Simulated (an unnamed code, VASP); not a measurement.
MgI2 in VASP and in the unnamed code

```xyz
3
Lattice="2.0275 1.1706 7.2554 -2.0275 1.1706 7.2554 0.0000 -2.3411 7.2554" Properties=species:S:1:pos:R:3 pbc="T T T"
Mg    0.0000    0.0000   -0.0002
I     0.0000    0.0000    9.0965
I     0.0000    0.0000    5.4145
```

Alike in both runs: task single point; functional PBEsol; k mesh 6 × 6 × 6; occupations fermi-dirac, width 0.001 eV; no spin polarisation.

```csv
,VASP,unnamed code
version,VASP 6.6.1,unnamed code
potentials or method,"VASP PAW PBE potentials, release 64 (Mg, I)",plane waves
plane-wave cutoff (eV),600,420
valence electrons in the cell,16,44
```

|  | VASP | unnamed code | unnamed code less VASP |
| --- | --- | --- | --- |
| gap on the k mesh at the Fermi level (eV) | 2.65 | 2.66 | +0.010 |
| pressure (GPa) | -0.4 | -0.3 | +0.03 |
| traceless stress, the component that is largest in VASP (GPa) | 0.16 | 0.15 | -0.007 |
| rms of the force components (eV/Å) | 0.031 | 0.029 | -0.0017 |

VASP's potentials were made for PBE, not for PBEsol. Atom by atom the forces differ by 0.002 eV/Å (rms over components). VASP's potentials hold 16 valence electrons a cell and the unnamed code's 44, so a difference there can come from the potentials and not from the codes.

Neither program's run includes spin-orbit coupling.

Cost of the runs:

|  | VASP | unnamed code |
| --- | --- | --- |
| wall time | not given | 6.7 s |
| run on | 1 core | 4 threads |
| processor | AMD EPYC 7R13 (Zen 3) | not recorded |
| launch command | `mpirun -np 1 vasp_std > vasp.out` | `dft run input.yaml --threads 4 --pin off --max-ram 3686MiB --backend cpu --events-out ev --progress --plain --runs-dir out` |

Each time is that of a single run on a host shared with other jobs, which can slow it. A time includes anything else that the run computed. The unnamed code was a development build.
